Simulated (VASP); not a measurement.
Runs of VASP 6.6.1 on MoS2. The structure is that of space group P6_3/mmc (No. 194), or close to it. The cells are those of the table. 

```csv
cell,gap on the mesh (eV),pressure (GPa),largest force (eV/Å)
"a = 3.149, b = 3.149, c = 12.967 Å, angles 90.0, 90.0, 120.0°, 6 atoms",1.07,-10.0,1.77
"a = 3.244, b = 3.244, c = 11.878 Å, angles 90.0, 90.0, 120.0°, 6 atoms",0.50,-5.3,0.09
"a = 3.023, b = 3.023, c = 12.749 Å, angles 90.0, 90.0, 120.0°, 6 atoms",1.05,(c),0.67
"a = 3.244, b = 3.244, c = 11.007 Å, angles 90.0, 90.0, 120.0°, 6 atoms",none,(d),2.03
"a = 3.307, b = 3.307, c = 11.878 Å, angles 90.0, 90.0, 120.0°, 6 atoms",0.33,-9.7,0.41
"a = 3.244, b = 3.244, c = 12.313 Å, angles 90.0, 90.0, 120.0°, 6 atoms",0.83,-10.1,0.99
"a = 3.212, b = 3.212, c = 12.096 Å, angles 90.0, 90.0, 120.0°, 6 atoms",0.78,-5.6,0.39
"a = 3.181, b = 3.181, c = 12.749 Å, angles 90.0, 90.0, 120.0°, 6 atoms",0.99,-10.1,1.52
"a = 3.055, b = 3.055, c = 12.531 Å, angles 90.0, 90.0, 120.0°, 6 atoms",1.05,(b),0.40
"a = 3.212, b = 3.212, c = 11.007 Å, angles 90.0, 90.0, 120.0°, 6 atoms",none,11.3,2.32
"a = 3.275, b = 3.275, c = 11.007 Å, angles 90.0, 90.0, 120.0°, 6 atoms",none,4.4,1.76
"a = 3.086, b = 3.086, c = 12.313 Å, angles 90.0, 90.0, 120.0°, 6 atoms",(a),3.1,0.11
```

Alike in all rows: task single point; level PBE+D3(BJ); potentials or basis VASP PAW PBE potentials, release 64 (Mo_sv, S); no spin polarisation; k mesh 12 × 12 × 4; cutoff (eV) 520; smearing gaussian 0.05 eV.

Task: Estimate the missing entries.

Result: (a) 0.93; (b) 3.3; (c) 3.7; (d) 7.7.

Caveats: forces of over 1 eV/Å act on the atoms, so gaps and moduli don't describe the material at rest (at least some runs); the cell stands under tension (at least some runs); the stress differs along the axes, from -19 to -6 GPa (at least some runs); the stress differs along the axes, from -8 to -0 GPa (at least some runs); the stress differs along the axes, from -9 to 10 GPa (at least some runs); the stress differs along the axes, from -0 to 24 GPa (at least some runs); the stress differs along the axes, from -13 to -3 GPa (at least some runs).

A k mesh can miss the band edges, and the runs leave out spin-orbit coupling on Mo.

A gap of «none» marks levels without a gap at the run's occupations.

Run times: 12 timed runs behind this (PBE+D3(BJ) single point; inputs of 6 atoms) took 2.1 to 7.1 min of wall time each (median 4.7 min), on one MPI rank of various AMD EPYC and Intel Xeon processors. Launch command: `mpirun -np 1 vasp_std > vasp.out`. The hosts were shared with other jobs.
